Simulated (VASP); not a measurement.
# PbS (Fm-3m) in VASP: single point with PBE

Aim: the single point of PbS with PBE.

Everything below comes from runs of VASP 6.6.1. Logs are shortened: lines on timing, memory, paths and dates and some standing lists are left out, and cuts for length are marked.

### Step 1. The cell of the first run

It takes space group Fm-3m (No. 225, cubic). The conventional cell has a = 5.931 Å, b = 5.931 Å, c = 5.931 Å, α = 90.00°, β = 90.00°, γ = 90.00°. Within 3.9 Å of Pb (site symmetry m-3m) lie 6 S at 2.97 Å. Within 3.9 Å of S (site symmetry m-3m) lie 6 Pb at 2.97 Å.

### Step 2. Single point, PBE

Contents of POSCAR:

```
PbS
1.0
    0.0000000000      2.9657500000      2.9657500000
    2.9657500000      0.0000000000      2.9657500000
    2.9657500000      2.9657500000      0.0000000000
Pb S
1 1
Direct
    0.0000000000      0.0000000000      0.0000000000
    0.5000000000      0.5000000000      0.5000000000
```

Contents of INCAR.step1:

```
SYSTEM = PbS
ALGO = Normal ; EDIFF = 1E-6
ENCUT = 400 ; GGA = PE
GGA_COMPAT = .FALSE. ; ISIF = 2
ISMEAR = 0 ; LASPH = .TRUE.
LCHARG = .TRUE. ; LORBIT = 11
LREAL = .FALSE. ; LWAVE = .FALSE.
NBANDS = 17 ; NEDOS = 2001
NELM = 120 ; PREC = Accurate
SIGMA = 0.01
```

Contents of KPOINTS.step1:

```
k-points
0
G
  6 6 6
  0 0 0
```

Contents of INCAR.step2:

```
SYSTEM = PbS
ALGO = Normal ; EDIFF = 1E-6
ENCUT = 400 ; GGA = PE
GGA_COMPAT = .FALSE. ; ICHARG = 11
ISIF = 2 ; ISMEAR = -5
LASPH = .TRUE. ; LCHARG = .FALSE.
LORBIT = 10 ; LREAL = .FALSE.
LWAVE = .FALSE. ; NEDOS = 2001
NELM = 120 ; PREC = Accurate
SIGMA = 0.01
```

Contents of KPOINTS.step2:

```
k-points
0
G
  9 9 9
  0 0 0
```

Potentials or basis: VASP PAW PBE potentials, release 64 (Pb_d, S).

Command:

```bash
cat potpaw_PBE.64/Pb_d/POTCAR potpaw_PBE.64/S/POTCAR > POTCAR
cp INCAR.step1 INCAR
cp KPOINTS.step1 KPOINTS
mpirun -np 1 vasp_std > vasp.out
cp INCAR.step2 INCAR
cp KPOINTS.step2 KPOINTS
mpirun -np 1 vasp_std > vasp.out
```

OUTCAR:

```text
SYSTEM = PbS
   EDIFF = 1E-6
   ENCUT = 400
   GGA = PE
   ICHARG = 11
   ISIF = 2
   ISMEAR = -5
   LASPH = .TRUE.
   LORBIT = 10
   LREAL = .FALSE.
   NELM = 120
   PREC = Accurate

 ion  position               nearest neighbor table
   1  0.000  0.000  0.000-   2 2.97   2 2.97   2 2.97   2 2.97   2 2.97   2 2.97
   2  0.500  0.500  0.500-   1 2.97   1 2.97   1 2.97   1 2.97   1 2.97   1 2.97

  LATTYP: Found a face centered cubic cell.
 ALAT       =     5.9315000000

  Lattice vectors:

 A1 = (   0.0000000000,   2.9657500000,   2.9657500000)
 A2 = (   2.9657500000,   0.0000000000,   2.9657500000)
 A3 = (   2.9657500000,   2.9657500000,   0.0000000000)

Analysis of symmetry for initial positions (statically):
=====================================================================
 Subroutine PRICEL returns:
 Original cell was already a primitive cell.

 Routine SETGRP: Setting up the symmetry group for a
 face centered cubic supercell.

 Subroutine GETGRP returns: Found 48 space group operations
 (whereof 48 operations were pure point group operations)
 out of a pool of 48 trial point group operations.

The static configuration has the point symmetry O_h .

Analysis of symmetry for dynamics (positions and initial velocities):
=====================================================================
 Subroutine PRICEL returns:
 Original cell was already a primitive cell.

 Routine SETGRP: Setting up the symmetry group for a
 face centered cubic supercell.

 Subroutine GETGRP returns: Found 48 space group operations
 (whereof 48 operations were pure point group operations)
 out of a pool of 48 trial point group operations.

The dynamic configuration has the point symmetry O_h .

 Subroutine INISYM returns: Found 48 space group operations
 (whereof 48 operations are pure point group operations),
 and found     1 'primitive' translations

----------------------------------------------------------------------------------------

                                     Primitive cell

  volume of cell :      52.1715

  direct lattice vectors                    reciprocal lattice vectors
     0.000000000  2.965750000  2.965750000    -0.168591419  0.168591419  0.168591419
     2.965750000  0.000000000  2.965750000     0.168591419 -0.168591419  0.168591419
     2.965750000  2.965750000  0.000000000     0.168591419  0.168591419 -0.168591419

  length of vectors
     4.194203873  4.194203873  4.194203873     0.292008903  0.292008903  0.292008903

  position of ions in fractional coordinates (direct lattice)
     0.000000000  0.000000000  0.000000000
     0.500000000  0.500000000  0.500000000

  ion indices of the primitive-cell ions
   primitive index   ion index
                 1           1
                 2           2

----------------------------------------------------------------------------------------

 KPOINTS: k-points

Automatic generation of k-mesh.
 Grid dimensions read from file:
 generate k-points for:    9    9    9

 Generating k-lattice:

  Cartesian coordinates                     Fractional coordinates (reciprocal lattice)
    -0.018732380  0.018732380  0.018732380     0.111111111  0.000000000  0.000000000
     0.018732380 -0.018732380  0.018732380     0.000000000  0.111111111  0.000000000
     0.018732380  0.018732380 -0.018732380     0.000000000  0.000000000  0.111111111

  Length of vectors
     0.032445434  0.032445434  0.032445434

  Shift w.r.t. Gamma in fractional coordinates (k-lattice)
     0.000000000  0.000000000  0.000000000

 TETIRR: Found    115 inequivalent tetrahedra from     4374

 Subroutine IBZKPT returns following result:
 ===========================================

 Found     35 irreducible k-points:

 Following reciprocal coordinates:
            Coordinates               Weight
  0.000000  0.000000  0.000000      1.000000
  0.111111  0.000000  0.000000      8.000000
  0.222222  0.000000  0.000000      8.000000
  0.333333  0.000000  0.000000      8.000000
  0.444444  0.000000  0.000000      8.000000
  0.111111  0.111111  0.000000      6.000000
[... 16 lines left out ...]
 -0.333333  0.333333  0.000000     12.000000
  0.444444  0.444444  0.000000      6.000000
 [... further k-points ...]
   k-points           NKPTS =     35   k-points in BZ     NKDIM =     35   number of bands    NBANDS=     14
   number of dos      NEDOS =   2001   number of ions     NIONS =      2
   total plane-waves  NPLWV =  21952
   dimension x,y,z NGX =    28 NGY =   28 NGZ =   28
   dimension x,y,z NGXF=    56 NGYF=   56 NGZF=   56
   ions per type =               1   1
   NGX,Y,Z   is equivalent  to a cutoff of  11.10, 11.10, 11.10 a.u.
   NGXF,Y,Z  is equivalent  to a cutoff of  22.20, 22.20, 22.20 a.u.
 SYSTEM =  PbS
   PREC   = accura    normal or accurate (medium, high low for compatibility)
   ISTART =      0    job   : 0-new  1-cont  2-samecut
   ICHARG =     11    charge: 1-file 2-atom 10-const
   ISPIN  =      1    spin polarized calculation?
   LNONCOLLINEAR =      F non collinear calculations
   LSORBIT =      F    spin-orbit coupling
   LASPH  =      T    aspherical Exc in radial PAW
   ENCUT  =  400.0 eV  29.40 Ry    5.42 a.u.   6.84  6.84  6.84*2*pi/ulx,y,z
   NELM   =    120;   NELMIN=  2; NELMDL=  0     # of ELM steps
   EDIFF  = 0.1E-05   stopping-criterion for ELM
   LREAL  =      F    real-space projection
   EDIFFG = 0.1E-04   stopping-criterion for IOM
   NSW    =      0    number of steps for IOM
   IBRION =     -1    ionic relax: 0-MD 1-quasi-New 2-CG
   NFREE  =      0    steps in history (QN), initial steepest desc. (CG)
   ISIF   =      2    stress and relaxation
   ISYM   =      2    0-nonsym 1-usesym 2-fastsym
   POTIM  = 0.5000    time-step for ionic-motion
   TEBEG  =    0.0;   TEEND  =   0.0 temperature during run
   PSTRESS=    0.0 pullay stress
   NELECT =      20.0000    total number of electrons
   NUPDOWN=      -1.0000    fix difference up-down
   EMIN   =  10.00;   EMAX   =-10.00  energy-range for DOS
   EFERMI =   0.00;   METHOD = LEGACY
   ISMEAR =    -5;   SIGMA  =   0.01  broadening in eV -4-tet -1-fermi 0-gaus
   EFERMI_NEDOS =   21; number of points for ismear=-14 and -15
   IALGO  =     38    algorithm
   IMIX   =      4    mixing-type and parameters
     AMIX     =   0.40;   BMIX     =  1.00
     AMIX_MAG =   1.60;   BMIX_MAG =  1.00
  volume/ion in A,a.u.               =      26.09       176.04
  Fermi-wavevector in a.u.,A,eV,Ry     =   1.189251  2.247359 19.242973  1.414319
  Thomas-Fermi vector in A             =   2.325363
   LORBIT       =     10    0 simple, 1 ext, 2 COOP (PROOUT), +10 PAW based schemes
   GGA     = PE    functional components
   LHFCALC =     F    Hartree Fock is set to
   AEXX    =    0.0000 exact exchange contribution
   IVDW    =     0    specifies the selected vdW correction
   LEPSILON=     F    determine dielectric tensor
   LRPA    =     F    only Hartree local field effects (RPA)
 non-spin polarized calculation
 Fermi weights with tetrahedron method with Bloechl corrections
  energy-cutoff  :      400.00
  volume of cell :       52.17
 maximum number of plane-waves:       958

 number of electron      19.9999993 magnetization

 Free energy of the ion-electron system (eV)
  ---------------------------------------------------
  ext. energy  EPLUGINS =         0.00000000
  ---------------------------------------------------
  free energy    TOTEN  =        -8.75599685 eV

  energy without entropy =       -8.75599685  energy(sigma->0) =       -8.75599685

 E-fermi :   5.6429     XC(G=0):  -9.6833

 val. band max:        5.6385752808   @ k =   0.4444   0.0000   0.0000
 cond. band min:       6.4116569280   @ k =   0.4444   0.0000   0.0000
 fundamental gap:      0.7730816472
 Fermi energy:         5.6429102384

 k-point     1 :       0.0000    0.0000    0.0000
  band No.  band energies     occupation
      1     -10.9988      2.00000
      2     -10.9988      2.00000
      3     -10.9988      2.00000
      4     -10.9869      2.00000
      5     -10.9869      2.00000
      6      -7.7774      2.00000
      7      -0.2146      2.00000
      8       3.6471      2.00000
      9       3.6471      2.00000
     10       3.6471      2.00000
     11      11.0357      0.00000
     12      11.0357      0.00000
     13      11.0357      0.00000
     14      12.5523      0.00000

 k-point     2 :       0.1111    0.0000    0.0000
  band No.  band energies     occupation
      1     -10.9982      2.00000
      2     -10.9967      2.00000
      3     -10.9967      2.00000
      4     -10.9873      2.00000
      5     -10.9873      2.00000
      6      -7.6718      2.00000
      7      -0.5808      2.00000
      8       3.6801      2.00000
      9       3.6801      2.00000
     10       3.9236      2.00000
     11       9.9998      0.00000
     12      10.3848      0.00000
     13      10.3848      0.00000
     14      12.5187      0.00000
[... 343 lines left out ...]
      1     -11.0780      2.00000
      2     -10.9897      2.00000
      3     -10.9887      2.00000
      4     -10.9654      2.00000
      5     -10.9519      2.00000
      6      -6.1916      2.00000
      7      -2.4132      2.00000
      8       1.3466      2.00000
      9       3.2233      2.00000
     10       3.8799      2.00000
     11       8.4805      0.00000
     12       9.2361      0.00000
     13      10.5735      0.00000
     14      13.0506      0.00000

 k-point    24 :       0.4444    0.4444    0.0000
  band No.  band energies     occupation
      1     -11.1350      2.00000
      2     -11.0235      2.00000
      3     -10.9618      2.00000
      4     -10.9397      2.00000
      5     -10.9397      2.00000
      6      -6.1755      2.00000
      7      -1.4602      2.00000
      8       0.9107      2.00000
      9       2.4136      2.00000
     10       2.4136      2.00000
     11       9.7281      0.00000
     12      11.1456      0.00000
     13      11.4390      0.00000
     14      11.4390      0.00000

 [... further k-points ...]

------------------------ aborting loop because EDIFF is reached ----------------------------------------

  FORCE on cell =-STRESS in cart. coord.  units (eV):
  Direction    XX          YY          ZZ          XY          YZ          ZX
  --------------------------------------------------------------------------------------
  -------------------------------------------------------------------------------------
  Total        0.6970712      0.6970712      0.6970712      0.0000000      0.0000000     -0.0000000
  in kB       21.4069169     21.4069169     21.4069169      0.0000000      0.0000000     -0.0000000
  external PRESSURE =      21.4069169 kB  Pullay stress =       0.0000000 kB

 VOLUME and BASIS-vectors are now :
 -----------------------------------------------------------------------------
  energy-cutoff  :      400.00
  volume of cell :       52.17
      direct lattice vectors                 reciprocal lattice vectors
     0.000000000  2.965750000  2.965750000    -0.168591419  0.168591419  0.168591419
     2.965750000  0.000000000  2.965750000     0.168591419 -0.168591419  0.168591419
     2.965750000  2.965750000  0.000000000     0.168591419  0.168591419 -0.168591419

 POSITION                                       TOTAL-FORCE (eV/Angst)
 -----------------------------------------------------------------------------------
      0.00000      0.00000      0.00000         0.000000      0.000000      0.000000
      2.96575      2.96575      2.96575        -0.000000     -0.000000     -0.000000
 -----------------------------------------------------------------------------------
    total drift:                                0.000000      0.000000      0.000000

  FREE ENERGIE OF THE ION-ELECTRON SYSTEM (eV)
  ---------------------------------------------------
  free  energy   TOTEN  =        -8.7559968472 eV

  energy  without entropy=       -8.7559968472  energy(sigma->0) =       -8.75599685

 total charge

# of ion       s       p       d       tot
------------------------------------------
    1        1.488   0.505   9.846  11.839
    2        1.350   2.340   0.000   3.691
--------------------------------------------------
tot          2.839   2.845   9.846  15.530
```

It took 20 s on 1 thread of Intel Xeon Platinum 8375C at 2.90GHz (Ice Lake), shared host; peak memory 0.15 GiB.

What came out:

```yaml
Valence_electrons_inside_the_program's_atomic_spheres: Pb 11.84; S 3.69
```

Caveat: spin-orbit coupling is left out, which moves the levels of the heavy elements.
